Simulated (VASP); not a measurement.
# CdH2O2 (P-3m1) in VASP: further runs

CdH2O2 is run at these levels: LDA; tasks: single point.

All numbers are computed with VASP 6.6.1; they aren't measurements. Logs are shortened: lines on timing, memory, paths and dates and some standing lists are left out, and cuts for length are marked.

### 1 The cell of the first run

The structure is trigonal, space group P-3m1 (No. 164). Conventional cell: a = 3.492 Å, b = 3.492 Å, c = 4.612 Å, α = 90.00°, β = 90.00°, γ = 120.00°. Within 3.0 Å of Cd (site symmetry -3m) lie 6 O at 2.30 Å and 6 H at 2.89 Å. H (site symmetry 3m) has 1 O at 0.96 Å within 1.3 Å. O (site symmetry 3m) has 1 H at 0.96 Å within 1.3 Å.

### 2 Single point, LDA

Contents of INCAR:

```
PREC = Accurate ; ENCUT = 600
EDIFF = 1E-6 ; ISMEAR = 0
SIGMA = 0.01 ; LREAL = False
LASPH = True ; NELM = 120
ALGO = Normal ; ISIF = 2
LWAVE = False ; LCHARG = False
NBANDS = 21 ; GGA_COMPAT = False
```

Contents of KPOINTS:

```
regular mesh
0
Gamma
  6 6 4
```

Contents of POSCAR:

```
CdH2O2
1.0
    3.4919311548      0.0000000000      0.0000000000
   -1.7459655774      3.0241012635      0.0000000000
    0.0000000000      0.0000000000      4.6118171282
Cd H O
1 2 2
Direct
    0.0000000000      0.0000000000      0.0000000000
    0.6666666667      0.3333333333      0.5509610000
    0.3333333333      0.6666666667      0.4490390000
    0.6666666667      0.3333333333      0.7593720000
    0.3333333333      0.6666666667      0.2406280000
```

Potentials or basis: VASP PAW LDA potentials, release 64 (Cd, H, O).

Command:

```sh
$ cat potpaw_LDA.64/Cd/POTCAR potpaw_LDA.64/H/POTCAR potpaw_LDA.64/O/POTCAR > POTCAR
$ mpirun -np 1 vasp_std > vasp.out
```

OUTCAR:

```text
PREC = Accurate
   ENCUT = 600
   EDIFF = 1E-6
   ISMEAR = 0
   LREAL = False
   LASPH = True
   NELM = 120
   ISIF = 2

 ion  position               nearest neighbor table
   1  0.000  0.000  0.000-   4 2.30   5 2.30   4 2.30   5 2.30   4 2.30   5 2.30
   2  0.667  0.333  0.551-   4 0.96
   3  0.333  0.667  0.449-   5 0.96
   4  0.667  0.333  0.759-   2 0.96   1 2.30   1 2.30   1 2.30
   5  0.333  0.667  0.241-   3 0.96   1 2.30   1 2.30   1 2.30

  LATTYP: Found a hexagonal cell.
 ALAT       =     3.4919311548
 C/A-ratio  =     1.3207067733

  Lattice vectors:

 A1 = (   3.4919311548,   0.0000000000,   0.0000000000)
 A2 = (  -1.7459655774,   3.0241012635,   0.0000000000)
 A3 = (   0.0000000000,   0.0000000000,   4.6118171282)

Analysis of symmetry for initial positions (statically):
=====================================================================
 Subroutine PRICEL returns:
 Original cell was already a primitive cell.

 Routine SETGRP: Setting up the symmetry group for a
 hexagonal supercell.

 Subroutine GETGRP returns: Found 12 space group operations
 (whereof 12 operations were pure point group operations)
 out of a pool of 24 trial point group operations.

The static configuration has the point symmetry D_3d.

Analysis of symmetry for dynamics (positions and initial velocities):
=====================================================================
 Subroutine PRICEL returns:
 Original cell was already a primitive cell.

 Routine SETGRP: Setting up the symmetry group for a
 hexagonal supercell.

 Subroutine GETGRP returns: Found 12 space group operations
 (whereof 12 operations were pure point group operations)
 out of a pool of 24 trial point group operations.

The dynamic configuration has the point symmetry D_3d.

 Subroutine INISYM returns: Found 12 space group operations
 (whereof 12 operations are pure point group operations),
 and found     1 'primitive' translations

----------------------------------------------------------------------------------------

                                     Primitive cell

  volume of cell :      48.7006

  direct lattice vectors                    reciprocal lattice vectors
     3.491931155  0.000000000  0.000000000     0.286374489  0.165338379  0.000000000
    -1.745965577  3.024101263  0.000000000     0.000000000  0.330676757  0.000000000
     0.000000000  0.000000000  4.611817128     0.000000000  0.000000000  0.216834270

  length of vectors
     3.491931155  3.491931307  4.611817128     0.330676772  0.330676757  0.216834270

  position of ions in fractional coordinates (direct lattice)
     0.000000000  0.000000000  0.000000000
     0.666666667  0.333333333  0.550961000
     0.333333333  0.666666667  0.449039000
     0.666666667  0.333333333  0.759372000
     0.333333333  0.666666667  0.240628000

  ion indices of the primitive-cell ions
   primitive index   ion index
                 1           1
                 2           2
                 3           3
                 4           4
                 5           5

----------------------------------------------------------------------------------------

 KPOINTS: regular mesh

Automatic generation of k-mesh.
 Grid dimensions read from file:
 generate k-points for:    6    6    4

 Generating k-lattice:

  Cartesian coordinates                     Fractional coordinates (reciprocal lattice)
     0.047729081  0.027556396  0.000000000     0.166666667  0.000000000  0.000000000
     0.000000000  0.055112793  0.000000000     0.000000000  0.166666667  0.000000000
     0.000000000  0.000000000  0.054208567     0.000000000  0.000000000  0.250000000

  Length of vectors
     0.055112795  0.055112793  0.054208567

  Shift w.r.t. Gamma in fractional coordinates (k-lattice)
     0.000000000  0.000000000  0.000000000

 Subroutine IBZKPT returns following result:
 ===========================================

 Found     24 irreducible k-points:

 Following reciprocal coordinates:
            Coordinates               Weight
  0.000000  0.000000  0.000000      1.000000
  0.166667  0.000000  0.000000      6.000000
  0.333333  0.000000  0.000000      6.000000
  0.500000  0.000000  0.000000      3.000000
  0.166667  0.166667  0.000000      6.000000
  0.333333  0.166667  0.000000     12.000000
[... 16 lines left out ...]
  0.333333  0.166667  0.500000     12.000000
  0.333333  0.333333  0.500000      2.000000
   k-points           NKPTS =     24   k-points in BZ     NKDIM =     24   number of bands    NBANDS=     21
   number of dos      NEDOS =    301   number of ions     NIONS =      5
   total plane-waves  NPLWV =  31360
   dimension x,y,z NGX =    28 NGY =   28 NGZ =   40
   dimension x,y,z NGXF=    56 NGYF=   56 NGZF=   80
   ions per type =               1   2   2
   NGX,Y,Z   is equivalent  to a cutoff of  13.33, 13.33, 14.42 a.u.
   NGXF,Y,Z  is equivalent  to a cutoff of  26.66, 26.66, 28.84 a.u.
 SYSTEM =  unknown system
   PREC   = accura    normal or accurate (medium, high low for compatibility)
   ISTART =      0    job   : 0-new  1-cont  2-samecut
   ICHARG =      2    charge: 1-file 2-atom 10-const
   ISPIN  =      1    spin polarized calculation?
   LNONCOLLINEAR =      F non collinear calculations
   LSORBIT =      F    spin-orbit coupling
   LASPH  =      T    aspherical Exc in radial PAW
   ENCUT  =  600.0 eV  44.10 Ry    6.64 a.u.   6.97  6.97  9.21*2*pi/ulx,y,z
   NELM   =    120;   NELMIN=  2; NELMDL= -5     # of ELM steps
   EDIFF  = 0.1E-05   stopping-criterion for ELM
   LREAL  =      F    real-space projection
   EDIFFG = 0.1E-04   stopping-criterion for IOM
   NSW    =      0    number of steps for IOM
   IBRION =     -1    ionic relax: 0-MD 1-quasi-New 2-CG
   NFREE  =      0    steps in history (QN), initial steepest desc. (CG)
   ISIF   =      2    stress and relaxation
   ISYM   =      2    0-nonsym 1-usesym 2-fastsym
   POTIM  = 0.5000    time-step for ionic-motion
   TEBEG  =    0.0;   TEEND  =   0.0 temperature during run
   PSTRESS=    0.0 pullay stress
   NELECT =      26.0000    total number of electrons
   NUPDOWN=      -1.0000    fix difference up-down
   EMIN   =  10.00;   EMAX   =-10.00  energy-range for DOS
   EFERMI =   0.00;   METHOD = LEGACY
   ISMEAR =     0;   SIGMA  =   0.01  broadening in eV -4-tet -1-fermi 0-gaus
   EFERMI_NEDOS =   21; number of points for ismear=-14 and -15
   IALGO  =     38    algorithm
   IMIX   =      4    mixing-type and parameters
     AMIX     =   0.40;   BMIX     =  1.00
     AMIX_MAG =   1.60;   BMIX_MAG =  1.00
  volume/ion in A,a.u.               =       9.74        65.73
  Fermi-wavevector in a.u.,A,eV,Ry     =   1.328071  2.509690 23.997578  1.763772
  Thomas-Fermi vector in A             =   2.457336
   LORBIT       =      0    0 simple, 1 ext, 2 COOP (PROOUT), +10 PAW based schemes
   GGA     = CA    functional components
   LHFCALC =     F    Hartree Fock is set to
   AEXX    =    0.0000 exact exchange contribution
   IVDW    =     0    specifies the selected vdW correction
   LEPSILON=     F    determine dielectric tensor
   LRPA    =     F    only Hartree local field effects (RPA)
 non-spin polarized calculation
 Gauss-broadening in eV      SIGMA  =   0.01
  energy-cutoff  :      600.00
  volume of cell :       48.70
 maximum number of plane-waves:      1652
   NGX = 13   NGY = 13   NGZ = 19

 number of electron      25.9999995 magnetization

 Free energy of the ion-electron system (eV)
  ---------------------------------------------------
  ext. energy  EPLUGINS =         0.00000000
  ---------------------------------------------------
  free energy    TOTEN  =       -25.11676662 eV

  energy without entropy =      -25.11676662  energy(sigma->0) =      -25.11676662

 E-fermi :  -0.0785     XC(G=0): -10.6311

 val. band max:       -0.1213687673   @ k =   0.5000   0.0000   0.0000
 cond. band min:       1.4926324522   @ k =   0.0000   0.0000   0.0000
 fundamental gap:      1.6140012194
 Fermi energy:        -0.0784985324

 k-point     1 :       0.0000    0.0000    0.0000
  band No.  band energies     occupation
      1     -18.5782      2.00000
      2     -17.4649      2.00000
      3      -7.8889      2.00000
      4      -6.5782      2.00000
      5      -6.5782      2.00000
      6      -5.7636      2.00000
[... 13 lines left out ...]
     20      14.7631      0.00000
     21      16.9868      0.00000

 k-point     2 :       0.1667    0.0000    0.0000
  band No.  band energies     occupation
      1     -18.4646      2.00000
      2     -17.5121      2.00000
      3      -7.6287      2.00000
      4      -6.6145      2.00000
      5      -6.4614      2.00000
      6      -5.8606      2.00000
[... 13 lines left out ...]
     20      14.9571      0.00000
     21      15.9711      0.00000

 k-point     3 :       0.3333    0.0000    0.0000
  band No.  band energies     occupation
      1     -18.1960      2.00000
      2     -17.6395      2.00000
      3      -7.1529      2.00000
      4      -6.4862      2.00000
      5      -6.3041      2.00000
      6      -6.1507      2.00000
[... 13 lines left out ...]
     20      13.4543      0.00000
     21      14.7215      0.00000
[... 457 lines left out ...]
 k-point    23 :       0.3333    0.1667    0.5000
  band No.  band energies     occupation
      1     -17.9677      2.00000
      2     -17.7724      2.00000
      3      -7.2371      2.00000
      4      -6.5588      2.00000
      5      -6.2888      2.00000
      6      -6.0782      2.00000
[... 13 lines left out ...]
     20      14.7792      0.00000
     21      15.7645      0.00000

 k-point    24 :       0.3333    0.3333    0.5000
  band No.  band energies     occupation
      1     -17.8492      2.00000
      2     -17.8492      2.00000
      3      -6.8473      2.00000
      4      -6.8473      2.00000
      5      -6.1764      2.00000
      6      -6.1764      2.00000
[... 13 lines left out ...]
     20      16.2234      0.00000
     21      16.9268      0.00000

------------------------ aborting loop because EDIFF is reached ----------------------------------------

  FORCE on cell =-STRESS in cart. coord.  units (eV):
  Direction    XX          YY          ZZ          XY          YZ          ZX
  --------------------------------------------------------------------------------------
  -------------------------------------------------------------------------------------
  Total       -0.9711049     -0.9711050      1.0689190     -0.0000000      0.0000000      0.0000000
  in kB      -31.9479256    -31.9479293     35.1658636     -0.0000000      0.0000000      0.0000000
  external PRESSURE =      -9.5766637 kB  Pullay stress =       0.0000000 kB

 VOLUME and BASIS-vectors are now :
 -----------------------------------------------------------------------------
  energy-cutoff  :      600.00
  volume of cell :       48.70
      direct lattice vectors                 reciprocal lattice vectors
     3.491931155  0.000000000  0.000000000     0.286374489  0.165338379  0.000000000
    -1.745965577  3.024101263  0.000000000     0.000000000  0.330676757  0.000000000
     0.000000000  0.000000000  4.611817128     0.000000000  0.000000000  0.216834270

 POSITION                                       TOTAL-FORCE (eV/Angst)
 -----------------------------------------------------------------------------------
      0.00000      0.00000      0.00000        -0.000000      0.000000      0.000000
      1.74597      1.00803      2.54093        -0.000000      0.000000     -1.111409
     -0.00000      2.01607      2.07089        -0.000000      0.000000      1.111409
      1.74597      1.00803      3.50208         0.000000      0.000000      1.199979
     -0.00000      2.01607      1.10973         0.000000     -0.000000     -1.199979
 -----------------------------------------------------------------------------------
    total drift:                                0.000000     -0.000000      0.000000

  FREE ENERGIE OF THE ION-ELECTRON SYSTEM (eV)
  ---------------------------------------------------
  free  energy   TOTEN  =       -25.1167666232 eV

  energy  without entropy=      -25.1167666232  energy(sigma->0) =      -25.11676662
```

Wall time 22 s (1 thread of Intel Xeon 8481C, shared host); peak memory 0.17 GiB.

What came out:

```yaml
Free_energy: -25.1168 eV
Pressure: -1.0 GPa
Largest_force: 1.200 eV/Å
Band_gap_on_the_k_mesh: 1.61 eV (least direct gap 1.97 eV)
```

Forces in eV/Å, atoms in the order of the input:
```
Cd   0.000  0.000  0.000
H    0.000  0.000 -1.111
H    0.000  0.000  1.111
O    0.000  0.000  1.200
O    0.000  0.000 -1.200
```

Caveat: the stress differs along the axes, from -3 to 4 GPa; forces of over 1 eV/Å act on the atoms, so gaps and moduli don't describe the material at rest.

### 3 Single point, LDA

This run uses another cell than the first one, of 10.63 Å³/atom.

Contents of INCAR:

```
  PREC = Accurate
  ENCUT = 600
  EDIFF = 1E-6
  ISMEAR = 0
  SIGMA = 0.01
  LREAL = F
  LASPH = T
  NELM = 120
  ALGO = Normal
  ISIF = 2
  LWAVE = F
  LCHARG = F
  GGA = CA
  NBANDS = 21
  GGA_COMPAT = F
```

KPOINTS is that of step 2.

Edit POSCAR of step 2 so:

```diff
@@ -2,5 +2,5 @@
 1.0
-    3.4919311548      0.0000000000      0.0000000000
-   -1.7459655774      3.0241012635      0.0000000000
-    0.0000000000      0.0000000000      4.6118171282
+    3.5957120606      0.0000000000      0.0000000000
+   -1.7978560303      3.1139781695      0.0000000000
+    0.0000000000      0.0000000000      4.7488812734
 Cd H O
```

Potentials or basis: VASP PAW LDA potentials, release 64 (Cd, H, O).

Command:

```sh
$ cat potpaw_LDA.64/Cd/POTCAR potpaw_LDA.64/H/POTCAR potpaw_LDA.64/O/POTCAR > POTCAR
$ mpirun -np 1 vasp_std > vasp.out
```

Wall time 28 s (1 thread of Intel Xeon 8481C, shared host); peak memory 0.17 GiB.

Results (log left out):

* Free energy: -24.9671 eV
* Pressure: -9.8 GPa
* Largest force: 0.370 eV/Å
* Band gap on the k mesh: 1.37 eV (least direct gap 1.71 eV)

Forces in eV/Å, atoms in the order of the input:
```
Cd   0.000  0.000  0.000
H    0.000  0.000  0.247
H    0.000  0.000 -0.247
O    0.000  0.000  0.370
O    0.000  0.000 -0.370
```

Stress tensor (GPa, compression positive):
```
-9.91  0.00  0.00
 0.00 -9.91  0.00
 0.00  0.00 -9.56
```

Levels at points of the mesh, in eV from the valence-band top:
| k point | band 11 | band 12 | band 13 | band 14 | band 15 | band 16 |
| --- | --- | --- | --- | --- | --- | --- |
| (0.00, 0.00, 0.00) | -0.88 | -0.34 | -0.34 | 1.37 | 6.01 | 9.32 |
| (0.50, 0.00, 0.00) | -2.21 | -1.96 | 0.00 | 5.94 | 6.09 | 8.47 |
| (0.00, 0.00, 0.50) | -1.11 | -0.08 | -0.08 | 3.85 | 4.09 | 10.63 |
| (0.50, 0.00, 0.50) | -1.99 | -1.54 | -0.46 | 5.46 | 6.70 | 8.53 |

Caveat: the cell stands under tension. A k mesh can miss the band edges.

### 4 Single point, LDA

This run uses another cell than the first one, of 10.04 Å³/atom.

Contents of INCAR:

```
ALGO = Normal
EDIFF = 1E-6
ENCUT = 600
GGA_COMPAT = F
ISIF = 2
ISMEAR = 0
LASPH = T
LCHARG = T
LELF = T
LREAL = F
LVHAR = T
LWAVE = F
NBANDS = 21
NELM = 120
PREC = Accurate
SIGMA = 0.01
```

Contents of KPOINTS:

```
k-points
0
Gamma
  6 6 4
```

Edit POSCAR of step 3 so:

```diff
@@ -2,5 +2,5 @@
 1.0
-    3.5957120606      0.0000000000      0.0000000000
-   -1.7978560303      3.1139781695      0.0000000000
-    0.0000000000      0.0000000000      4.7488812734
+    3.5272055742      0.0000000000      0.0000000000
+   -1.7636027871      3.0546498085      0.0000000000
+    0.0000000000      0.0000000000      4.6584042927
 Cd H O
```

Command:

```sh
$ cat potpaw_LDA.64/Cd/POTCAR potpaw_LDA.64/H/POTCAR potpaw_LDA.64/O/POTCAR > POTCAR
$ mpirun -np 1 vasp_std > vasp.out
```

Wall time 31 s (1 thread of Intel Xeon (Emerald Rapids), shared host); peak memory 0.17 GiB.

The run converged. Its results:

```yaml
Free_energy: -25.0950 eV
Pressure: -4.4 GPa
Largest_force: 0.907 eV/Å
Band_gap_on_the_k_mesh: 1.53 eV (least direct gap 1.88 eV)
```

Forces on the atoms (eV/Å):
```
Cd   0.000  0.000  0.000
H    0.000  0.000 -0.618
H    0.000  0.000  0.618
O    0.000  0.000  0.907
O    0.000  0.000 -0.907
```

Stress tensor (GPa, compression positive):
```
-5.84  0.00  0.00
 0.00 -5.84  0.00
 0.00  0.00 -1.48
```

Levels at points of the mesh, in eV from the valence-band top:
| k point | band 11 | band 12 | band 13 | band 14 | band 15 | band 16 |
| --- | --- | --- | --- | --- | --- | --- |
| (0.00, 0.00, 0.00) | -1.04 | -0.35 | -0.35 | 1.53 | 6.02 | 9.75 |
| (0.50, 0.00, 0.00) | -2.46 | -2.20 | 0.00 | 6.27 | 6.30 | 8.65 |
| (0.00, 0.00, 0.50) | -1.28 | -0.07 | -0.07 | 4.14 | 4.19 | 10.91 |
| (0.50, 0.00, 0.50) | -2.03 | -1.74 | -0.49 | 5.78 | 6.81 | 8.84 |

Caveat: the cell stands under tension. A k mesh can miss the band edges.

### 5 The runs side by side

| cell | gap on the mesh (eV) | pressure (GPa) | largest force (eV/Å) |
| --- | --- | --- | --- |
| a = 3.492, b = 3.492, c = 4.612 Å, angles 90.0, 90.0, 120.0°, 5 atoms | 1.61 | -1.0 | 1.20 |
| a = 3.596, b = 3.596, c = 4.749 Å, angles 90.0, 90.0, 120.0°, 5 atoms | 1.37 | -9.8 | 0.37 |
| a = 3.527, b = 3.527, c = 4.658 Å, angles 90.0, 90.0, 120.0°, 5 atoms | 1.53 | -4.4 | 0.91 |

Alike in all rows: task single point; level LDA; potentials or basis VASP PAW LDA potentials, release 64 (Cd, H, O); no spin polarisation; k mesh 6 × 6 × 4; cutoff (eV) 600; smearing gaussian 0.01 eV.

Caveats: the cell stands under tension (at least some runs); the stress differs along the axes, from -3 to 4 GPa (at least some runs); forces of over 1 eV/Å act on the atoms, so gaps and moduli don't describe the material at rest (at least some runs).

Total energies depend on the potentials used, so only differences within one code and one set of settings carry meaning.
